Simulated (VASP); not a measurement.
Write the native input for VASP 6.6.1 that does the following.

```
Task                   : single point
Functional             : PBEsol
Dispersion             : D4
Potentials or basis    : VASP PAW PBE potentials, release 64 (Mo_sv, P)
Cutoff                 : 400 eV
k mesh                 : 8 × 8 × 1
Occupations            : methfessel-paxton, width 0.1 eV
Spin                   : no spin polarisation
Dipole correction      : yes
Further INCAR settings : ALGO = Normal; EDIFF = 1e-06; NBANDS = 120; NELMDL = -8
```

The structure of Mo3P2 lies in POSCAR:

```
Mo3P2
1.0
    5.3983283713      0.0000000030      0.0000000000
   -1.7994427545      5.0895928106      0.0000000000
    0.0000000000      0.0000000000     23.4077281744
Mo P
12 8
Direct
    0.0000000000      0.0000000000      0.2990465349
    0.0000000000      0.5000000000      0.2990465349
    0.5000000000      0.0000000000      0.2990465349
    0.5000000000      0.5000000000      0.2990465349
    0.2501578359      0.2498421641      0.3895962823
    0.2498421641      0.7501578359      0.3895962823
    0.7498421641      0.2501578359      0.3895962823
    0.7501578359      0.7498421641      0.3895962823
    0.4968696296      0.5031303704      0.4826349722
    0.5031303704     -0.0031303704      0.4826349722
    0.0031303704      0.4968696296      0.4826349722
   -0.0031303704      0.0031303704      0.4826349722
    0.5406625705      0.4593374295      0.5855924469
    0.0406625705      0.9593374295      0.5855924469
    0.4593374295      0.0406625705      0.5855924469
    0.9593374295      0.5406625705      0.5855924469
    0.5401659485      0.9598340515      0.6778110245
    0.0401659485      0.4598340515      0.6778110245
    0.9598340515      0.0401659485      0.6778110245
    0.4598340515      0.5401659485      0.6778110245
```

The input as run:

INCAR

```
ALGO = Normal
DIPOL = 0.5 0.5 0.487
EDIFF = 1E-6
ENCUT = 400
GGA = PS
GGA_COMPAT = F
IDIPOL = 3
ISIF = 2
ISMEAR = 1
IVDW = 13
LASPH = T
LCHARG = F
LDIPOL = T
LREAL = F
LWAVE = F
NBANDS = 120
NELM = 120
NELMDL = -8
PREC = Accurate
SIGMA = 0.1
```

KPOINTS

```
k-points
0
Gamma
  8 8 1
```

Potentials or basis: VASP PAW PBE potentials, release 64 (Mo_sv, P).

Launch:

```console
$ cat potpaw_PBE.64/Mo_sv/POTCAR potpaw_PBE.64/P/POTCAR > POTCAR
$ mpirun -np 1 vasp_std > vasp.out
```

Results of the run:

- Largest force: 0.088 eV/Å
- Band gap on the k mesh: zero (bands 104 and 105 overlap by 1.66 eV)
- Dispersion energy per atom: -0.256 eV

Caveat: the PAW data sets were made with another functional, which shifts forces and pressure a little.

It took 2.1 h on 1 thread of Intel Xeon 8259CL, with other jobs on the host, peak memory 0.96 GiB.
